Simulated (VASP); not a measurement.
Input of a VASP 6.6.1 run:

The input INCAR:

```
PREC = Accurate
ENCUT = 600
EDIFF = 1E-6
ISMEAR = 0
SIGMA = 0.1
LREAL = F
LASPH = T
NELM = 120
ALGO = Normal
ISIF = 2
LWAVE = F
LCHARG = F
GGA = PE
IVDW = 12
NBANDS = 11
GGA_COMPAT = F
```

File KPOINTS:

```
Automatic mesh
0
Gamma
  8 8 8
```

POSCAR

```
MgO
1.0
    0.0000000000      2.1085000000      2.1085000000
    2.1085000000      0.0000000000      2.1085000000
    2.1085000000      2.1085000000      0.0000000000
Mg O
1 1
Direct
    0.0000000000      0.0000000000      0.0000000000
    0.5000000000      0.5000000000      0.5000000000
```

Potentials or basis: VASP PAW PBE potentials, release 64 (Mg, O).

Run with:

```sh
$ cat potpaw_PBE.64/Mg/POTCAR potpaw_PBE.64/O/POTCAR > POTCAR
$ mpirun -np 1 vasp_std > vasp.out
```

(1) Predict the band gap on the k mesh.

(2) Estimate the pressure.

(3) What does it give for the dispersion energy per atom?

## Answers

(1) 4.69 eV.

(2) -2.0 GPa.

(3) -0.292 eV.

Time and hardware: the PBE+D3(BJ) single point behind this (2 atoms in its input) needed 16 s of wall time on one MPI rank of Intel Xeon 8481C. The host was shared, so the time is rough.
